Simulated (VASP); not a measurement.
# MgO (Fm-3m) in VASP: notebook

Runs on MgO. Level: LDA. Tasks: single point.

Everything below comes from runs of VASP 6.6.1. Logs are shortened: lines on timing, memory, paths and dates and some standing lists are left out, and cuts for length are marked.

## 1. The cell of the first run

Symmetry: Fm-3m, No. 225, cubic system. Conventional cell: a = 4.029 Å, b = 4.029 Å, c = 4.029 Å, α = 90.00°, β = 90.00°, γ = 90.00°. Within 2.7 Å of Mg (site symmetry m-3m) lie 6 O at 2.01 Å. Within 2.7 Å of O (site symmetry m-3m) lie 6 Mg at 2.01 Å.

## 2. Single point, LDA

INCAR

```
SYSTEM = MgO
ALGO     = Normal         ! electronic algorithm
EDIFF    = 1E-6           ! SCF threshold, eV
ENCUT    = 840            ! plane-wave cutoff, eV
GGA_COMPAT= .False.      
ISIF     = 2              ! what is computed and relaxed
ISMEAR   = 0              ! smearing method
LASPH    = .True.         ! aspherical terms in the spheres
LCHARG   = .True.         ! write CHGCAR
LELF     = .True.         ! ELF
LREAL    = .False.        ! projectors in reciprocal space
LVHAR    = .True.       
LWAVE    = .False.        ! write WAVECAR
NBANDS   = 15             ! bands
NELM     = 120            ! most SCF steps
PREC     = Accurate       ! precision mode
SIGMA    = 0.01           ! smearing width, eV
```

KPOINTS

```
k-points
0
Gamma
  10 10 10
  0 0 0
```

POSCAR

```
MgO
1.0
    0.0000000000      2.0146314409      2.0146314409
    2.0146314409      0.0000000000      2.0146314409
    2.0146314409      2.0146314409      0.0000000000
Mg O
1 1
Direct
    0.0000000000      0.0000000000      0.0000000000
    0.5000000000      0.5000000000      0.5000000000
```

Potentials or basis: VASP PAW LDA potentials, release 64 (Mg_sv, O).

Started as:

```
$ cat potpaw_LDA.64/Mg_sv/POTCAR potpaw_LDA.64/O/POTCAR > POTCAR
$ mpirun -np 1 vasp_std > vasp.out
```

OUTCAR:

```text
SYSTEM = MgO
   EDIFF = 1E-6
   ENCUT = 840
   ISIF = 2
   ISMEAR = 0
   LASPH = .True.
   LREAL = .False.
   NELM = 120
   PREC = Accurate

 ion  position               nearest neighbor table
   1  0.000  0.000  0.000-   2 2.01   2 2.01   2 2.01   2 2.01   2 2.01   2 2.01
   2  0.500  0.500  0.500-   1 2.01   1 2.01   1 2.01   1 2.01   1 2.01   1 2.01

  LATTYP: Found a face centered cubic cell.
 ALAT       =     4.0292628818

  Lattice vectors:

 A1 = (   0.0000000000,   2.0146314409,   2.0146314409)
 A2 = (   2.0146314409,   0.0000000000,   2.0146314409)
 A3 = (   2.0146314409,   2.0146314409,   0.0000000000)

Analysis of symmetry for initial positions (statically):
=====================================================================
 Subroutine PRICEL returns:
 Original cell was already a primitive cell.

 Routine SETGRP: Setting up the symmetry group for a
 face centered cubic supercell.

 Subroutine GETGRP returns: Found 48 space group operations
 (whereof 48 operations were pure point group operations)
 out of a pool of 48 trial point group operations.

The static configuration has the point symmetry O_h .

Analysis of symmetry for dynamics (positions and initial velocities):
=====================================================================
 Subroutine PRICEL returns:
 Original cell was already a primitive cell.

 Routine SETGRP: Setting up the symmetry group for a
 face centered cubic supercell.

 Subroutine GETGRP returns: Found 48 space group operations
 (whereof 48 operations were pure point group operations)
 out of a pool of 48 trial point group operations.

The dynamic configuration has the point symmetry O_h .

 Subroutine INISYM returns: Found 48 space group operations
 (whereof 48 operations are pure point group operations),
 and found     1 'primitive' translations

----------------------------------------------------------------------------------------

                                     Primitive cell

  volume of cell :      16.3537

  direct lattice vectors                    reciprocal lattice vectors
     0.000000000  2.014631441  2.014631441    -0.248184353  0.248184353  0.248184353
     2.014631441  0.000000000  2.014631441     0.248184353 -0.248184353  0.248184353
     2.014631441  2.014631441  0.000000000     0.248184353  0.248184353 -0.248184353

  length of vectors
     2.849119107  2.849119107  2.849119107     0.429867908  0.429867908  0.429867908

  position of ions in fractional coordinates (direct lattice)
     0.000000000  0.000000000  0.000000000
     0.500000000  0.500000000  0.500000000

  ion indices of the primitive-cell ions
   primitive index   ion index
                 1           1
                 2           2

----------------------------------------------------------------------------------------

 KPOINTS: k-points

Automatic generation of k-mesh.
 Grid dimensions read from file:
 generate k-points for:   10   10   10

 Generating k-lattice:

  Cartesian coordinates                     Fractional coordinates (reciprocal lattice)
    -0.024818435  0.024818435  0.024818435     0.100000000  0.000000000  0.000000000
     0.024818435 -0.024818435  0.024818435     0.000000000  0.100000000  0.000000000
     0.024818435  0.024818435 -0.024818435     0.000000000  0.000000000  0.100000000

  Length of vectors
     0.042986791  0.042986791  0.042986791

  Shift w.r.t. Gamma in fractional coordinates (k-lattice)
     0.000000000  0.000000000  0.000000000

 Subroutine IBZKPT returns following result:
 ===========================================

 Found     47 irreducible k-points:

 Following reciprocal coordinates:
            Coordinates               Weight
  0.000000  0.000000  0.000000      1.000000
  0.100000  0.000000  0.000000      8.000000
  0.200000  0.000000  0.000000      8.000000
  0.300000  0.000000  0.000000      8.000000
  0.400000  0.000000  0.000000      8.000000
  0.500000  0.000000  0.000000      4.000000
[... 16 lines left out ...]
  0.300000  0.300000  0.000000      6.000000
  0.400000  0.300000  0.000000     24.000000
 [... further k-points ...]
   k-points           NKPTS =     47   k-points in BZ     NKDIM =     47   number of bands    NBANDS=     15
   number of dos      NEDOS =    301   number of ions     NIONS =      2
   total plane-waves  NPLWV =  21952
   dimension x,y,z NGX =    28 NGY =   28 NGZ =   28
   dimension x,y,z NGXF=    56 NGYF=   56 NGZF=   56
   ions per type =               1   1
   NGX,Y,Z   is equivalent  to a cutoff of  16.34, 16.34, 16.34 a.u.
   NGXF,Y,Z  is equivalent  to a cutoff of  32.68, 32.68, 32.68 a.u.
 SYSTEM =  MgO
   PREC   = accura    normal or accurate (medium, high low for compatibility)
   ISTART =      0    job   : 0-new  1-cont  2-samecut
   ICHARG =      2    charge: 1-file 2-atom 10-const
   ISPIN  =      1    spin polarized calculation?
   LNONCOLLINEAR =      F non collinear calculations
   LSORBIT =      F    spin-orbit coupling
   LASPH  =      T    aspherical Exc in radial PAW
   ENCUT  =  840.0 eV  61.74 Ry    7.86 a.u.   6.73  6.73  6.73*2*pi/ulx,y,z
   NELM   =    120;   NELMIN=  2; NELMDL= -5     # of ELM steps
   EDIFF  = 0.1E-05   stopping-criterion for ELM
   LREAL  =      F    real-space projection
   EDIFFG = 0.1E-04   stopping-criterion for IOM
   NSW    =      0    number of steps for IOM
   IBRION =     -1    ionic relax: 0-MD 1-quasi-New 2-CG
   NFREE  =      0    steps in history (QN), initial steepest desc. (CG)
   ISIF   =      2    stress and relaxation
   ISYM   =      2    0-nonsym 1-usesym 2-fastsym
   POTIM  = 0.5000    time-step for ionic-motion
   TEBEG  =    0.0;   TEEND  =   0.0 temperature during run
   PSTRESS=    0.0 pullay stress
   NELECT =      16.0000    total number of electrons
   NUPDOWN=      -1.0000    fix difference up-down
   EMIN   =  10.00;   EMAX   =-10.00  energy-range for DOS
   EFERMI =   0.00;   METHOD = LEGACY
   ISMEAR =     0;   SIGMA  =   0.01  broadening in eV -4-tet -1-fermi 0-gaus
   EFERMI_NEDOS =   21; number of points for ismear=-14 and -15
   IALGO  =     38    algorithm
   IMIX   =      4    mixing-type and parameters
     AMIX     =   0.40;   BMIX     =  1.00
     AMIX_MAG =   1.60;   BMIX_MAG =  1.00
  volume/ion in A,a.u.               =       8.18        55.18
  Fermi-wavevector in a.u.,A,eV,Ry     =   1.625209  3.071200 35.937127  2.641304
  Thomas-Fermi vector in A             =   2.718370
   LORBIT       =      0    0 simple, 1 ext, 2 COOP (PROOUT), +10 PAW based schemes
   GGA     = CA    functional components
   LHFCALC =     F    Hartree Fock is set to
   AEXX    =    0.0000 exact exchange contribution
   IVDW    =     0    specifies the selected vdW correction
   LEPSILON=     F    determine dielectric tensor
   LRPA    =     F    only Hartree local field effects (RPA)
 non-spin polarized calculation
 Gauss-broadening in eV      SIGMA  =   0.01
  energy-cutoff  :      840.00
  volume of cell :       16.35
 maximum number of plane-waves:       934
   NGX = 13   NGY = 13   NGZ = 13

 number of electron      16.0000000 magnetization

 Free energy of the ion-electron system (eV)
  ---------------------------------------------------
  ext. energy  EPLUGINS =         0.00000000
  ---------------------------------------------------
  free energy    TOTEN  =       -13.12514000 eV

  energy without entropy =      -13.12514000  energy(sigma->0) =      -13.12514000

 E-fermi :   3.8995     XC(G=0): -12.6396

 val. band max:        3.6168851456   @ k =   0.0000   0.0000   0.0000
 cond. band min:       9.6916576223   @ k =   0.0000   0.0000   0.0000
 fundamental gap:      6.0747724767
 Fermi energy:         3.8995167588

 k-point     1 :       0.0000    0.0000    0.0000
  band No.  band energies     occupation
      1     -67.3198      2.00000
      2     -34.7592      2.00000
      3     -34.7592      2.00000
      4     -34.7592      2.00000
      5     -14.1144      2.00000
      6       3.6169      2.00000
      7       3.6169      2.00000
      8       3.6169      2.00000
      9       9.6917      0.00000
     10      19.8634      0.00000
     11      19.8634      0.00000
     12      19.8634      0.00000
     13      24.2610      0.00000
     14      26.0569      0.00000
     15      26.0569      0.00000

 k-point     2 :       0.1000    0.0000    0.0000
  band No.  band energies     occupation
      1     -67.3183      2.00000
      2     -34.7744      2.00000
      3     -34.7607      2.00000
      4     -34.7607      2.00000
      5     -13.9726      2.00000
      6       2.9306      2.00000
      7       3.5292      2.00000
      8       3.5292      2.00000
      9      10.2956      0.00000
     10      18.6007      0.00000
     11      20.1548      0.00000
     12      20.1548      0.00000
     13      25.4914      0.00000
     14      25.4914      0.00000
     15      26.1290      0.00000

 k-point     3 :       0.2000    0.0000    0.0000
  band No.  band energies     occupation
      1     -67.3136      2.00000
      2     -34.8139      2.00000
      3     -34.7643      2.00000
      4     -34.7643      2.00000
      5     -13.5794      2.00000
      6       1.4572      2.00000
      7       3.3083      2.00000
      8       3.3083      2.00000
      9      11.4322      0.00000
     10      17.1603      0.00000
     11      20.8062      0.00000
     12      20.8062      0.00000
     13      24.8644      0.00000
     14      24.8644      0.00000
     15      27.7604      0.00000

 k-point     4 :       0.3000    0.0000    0.0000
  band No.  band energies     occupation
      1     -67.3078      2.00000
      2     -34.8621      2.00000
      3     -34.7687      2.00000
      4     -34.7687      2.00000
      5     -13.0390      2.00000
      6      -0.0884      2.00000
      7       3.0500      2.00000
      8       3.0500      2.00000
      9      12.1522      0.00000
     10      16.7908      0.00000
     11      21.1697      0.00000
     12      21.1697      0.00000
     13      25.2914      0.00000
     14      25.2914      0.00000
     15      27.2272      0.00000
[... 307 lines left out ...]
 k-point    22 :      -0.2000    0.2000    0.0000
  band No.  band energies     occupation
      1     -67.3059      2.00000
      2     -34.8533      2.00000
      3     -34.7972      2.00000
      4     -34.7671      2.00000
      5     -12.8896      2.00000
      6       0.1427      2.00000
      7       2.0287      2.00000
      8       3.0332      2.00000
      9      13.3045      0.00000
     10      16.0192      0.00000
     11      19.9865      0.00000
     12      22.7327      0.00000
     13      22.7901      0.00000
     14      26.2498      0.00000
     15      30.5080      0.00000

 k-point    23 :       0.3000    0.3000    0.0000
  band No.  band energies     occupation
      1     -67.3037      2.00000
      2     -34.8489      2.00000
      3     -34.7920      2.00000
      4     -34.7920      2.00000
      5     -12.8026      2.00000
      6       0.0645      2.00000
      7       2.5218      2.00000
      8       2.5218      2.00000
      9      13.8221      0.00000
     10      14.0416      0.00000
     11      19.2714      0.00000
     12      22.8917      0.00000
     13      22.8917      0.00000
     14      28.9535      0.00000
     15      33.5217      0.00000

 k-point    24 :       0.4000    0.3000    0.0000
  band No.  band energies     occupation
      1     -67.3001      2.00000
      2     -34.8676      2.00000
      3     -34.8017      2.00000
      4     -34.7973      2.00000
      5     -12.4734      2.00000
      6      -0.4498      2.00000
      7       2.0888      2.00000
      8       2.3491      2.00000
      9      13.6884      0.00000
     10      14.6762      0.00000
     11      18.4143      0.00000
     12      23.2698      0.00000
     13      23.5084      0.00000
     14      29.8307      0.00000
     15      33.0900      0.00000

 [... further k-points ...]
[... 5 lines left out ...]
  --------------------------------------------------------------------------------------
  -------------------------------------------------------------------------------------
  Total        2.1508524      2.1508524      2.1508524      0.0000000     -0.0000000      0.0000000
  in kB      210.7193298    210.7193298    210.7193298      0.0000000     -0.0000000      0.0000000
  external PRESSURE =     210.7193298 kB  Pullay stress =       0.0000000 kB

 VOLUME and BASIS-vectors are now :
 -----------------------------------------------------------------------------
  energy-cutoff  :      840.00
  volume of cell :       16.35
      direct lattice vectors                 reciprocal lattice vectors
     0.000000000  2.014631441  2.014631441    -0.248184353  0.248184353  0.248184353
     2.014631441  0.000000000  2.014631441     0.248184353 -0.248184353  0.248184353
     2.014631441  2.014631441  0.000000000     0.248184353  0.248184353 -0.248184353

 POSITION                                       TOTAL-FORCE (eV/Angst)
 -----------------------------------------------------------------------------------
      0.00000      0.00000      0.00000        -0.000000     -0.000000     -0.000000
      2.01463      2.01463      2.01463         0.000000      0.000000      0.000000
 -----------------------------------------------------------------------------------
    total drift:                                0.000000      0.000000      0.000000

  FREE ENERGIE OF THE ION-ELECTRON SYSTEM (eV)
  ---------------------------------------------------
  free  energy   TOTEN  =       -13.1251399988 eV

  energy  without entropy=      -13.1251399988  energy(sigma->0) =      -13.12514000
```

Wall time 16 s (1 thread of Intel Xeon Platinum 8259CL at 2.50GHz (Skylake/Cascade Lake), shared host); peak memory 0.15 GiB.

Results:

```yaml
Free_energy: -13.1251 eV
Pressure: 21.1 GPa
Band_gap_on_the_k_mesh: 6.07 eV
```

Caveat: the cell stands under pressure.

## 3. Single point, LDA

This run uses another cell than the first one, of 8.58 Å³/atom.

INCAR

```
PREC = Accurate
ENCUT = 840
EDIFF = 1E-6
ISMEAR = 0
SIGMA = 0.01
LREAL = False
LASPH = True
NELM = 120
ALGO = Normal
ISIF = 2
LWAVE = False
LCHARG = True
LELF = True
LVHAR = True
NBANDS = 15
GGA_COMPAT = False
```

KPOINTS

```
Automatic mesh
0
Gamma
  10 10 10
```

POSCAR

```
MgO
1.0
    0.0000000000      2.0470579066      2.0470579066
    2.0470579066      0.0000000000      2.0470579066
    2.0470579066      2.0470579066      0.0000000000
Mg O
1 1
Direct
    0.0000000000      0.0000000000      0.0000000000
    0.5000000000      0.5000000000      0.5000000000
```

Potentials or basis: VASP PAW LDA potentials, release 64 (Mg_sv, O).

Started as:

```
$ cat potpaw_LDA.64/Mg_sv/POTCAR potpaw_LDA.64/O/POTCAR > POTCAR
$ mpirun -np 1 vasp_std > vasp.out
```

Run time: 18 s. Hardware: 1 thread of Intel Xeon Platinum 8259CL at 2.50GHz (Skylake/Cascade Lake), shared host; peak memory 0.14 GiB.

The run converged. Its results:

| Property | Result |
| --- | --- |
| Free energy | -13.2042 eV |
| Pressure | 9.8 GPa |
| Band gap on the k mesh | 5.54 eV |

Levels at points of the mesh, in eV from the valence-band top:
```tsv
k point	band 6	band 7	band 8	band 9	band 10	band 11
(0.00, 0.00, 0.00)	0.00	0.00	0.00	5.54	15.99	15.99
(0.50, 0.00, 0.00)	-5.08	-0.77	-0.77	8.29	13.38	16.89
(0.50, 0.50, 0.00)	-4.48	-1.49	-1.49	8.97	10.68	13.81
```

Caveat: the cell stands under pressure.
